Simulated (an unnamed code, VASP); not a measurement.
RbCl in VASP and in the unnamed code

INCAR

```
  PREC = Accurate
  ENCUT = 500
  EDIFF = 1E-7
  ISMEAR = -1
  SIGMA = 0.1
  LREAL = F
  LASPH = T
  NELM = 120
  ALGO = Normal
  ISIF = 3
  LWAVE = F
  LCHARG = F
  GGA = PE
  IBRION = 2
  NSW = 60
  EDIFFG = -0.005
  GGA_COMPAT = F
  NELMIN = 4
```

File KPOINTS:

```
Automatic mesh
0
Gamma
  13 13 13
```

Contents of POSCAR:

```
RbCl
1.0
    0.0000000000      2.9102979194      2.9102979194
    2.9102979194      0.0000000000      2.9102979194
    2.9102979194      2.9102979194      0.0000000000
Rb Cl
1 1
Direct
    0.0000000000      0.0000000000      0.0000000000
    0.5000000000      0.5000000000      0.5000000000
```

Input for the unnamed code:

```yaml
crystal:
  lattice:
    - [0.0, 2.9102979194, 2.9102979194]
    - [2.9102979194, 0.0, 2.9102979194]
    - [2.9102979194, 2.9102979194, 0.0]
  atoms:
    - { symbol: Rb, position: [0.0, 0.0, 0.0] }
    - { symbol: Cl, position: [0.5, 0.5, 0.5] }
kpoints:
  mp_grid: { grid: [13, 13, 13] }
scf:
  occupations: { method: fermi_dirac, width: 0.1 }
hamiltonian:
  xc: pbe
  pseudopotentials: { kind: paw }
output:
  forces: true
  stress: true
relax:
  f_tol: 0.005
  max_steps: 40
  cell: {}
```

Alike in both runs: task relaxation of cell and atoms; functional PBE; k mesh 13 × 13 × 13; occupations fermi-dirac, width 0.1 eV; no spin polarisation.

|  | VASP | unnamed code |
| --- | --- | --- |
| version | VASP 6.6.1 | unnamed code |
| potentials or method | VASP PAW PBE potentials, release 64 (Rb_sv, Cl) | PAW with the unnamed code's default frozen-core files, scalar-relativistic |
| plane-wave cutoff (eV) | 500 | 420 |
| valence electrons in the cell | 16 | 16 |

|  | VASP | unnamed code | unnamed code less VASP |
| --- | --- | --- | --- |
| relaxed volume (Å³/atom) | 37.67 | 37.56 | -0.109 |
| relaxed length of the cell vector where the two differ most in proportion (Å) | 4.741 | 4.736 | -0.0046 |

Noted on VASP's run: the volume moved by over 15 %.

Time and hardware:

- unnamed code: 27 s of wall time on 1 thread of an Arm Neoverse V1, started by `dft run input.yaml --threads 1 --pin off --max-ram 2048MiB --backend cpu --events-out ev --progress --plain --runs-dir out`.

Each time is that of a single run on a shared host, so it is rough. The unnamed code's time covers its whole relaxation, of 9 steps. The unnamed code was a development build.
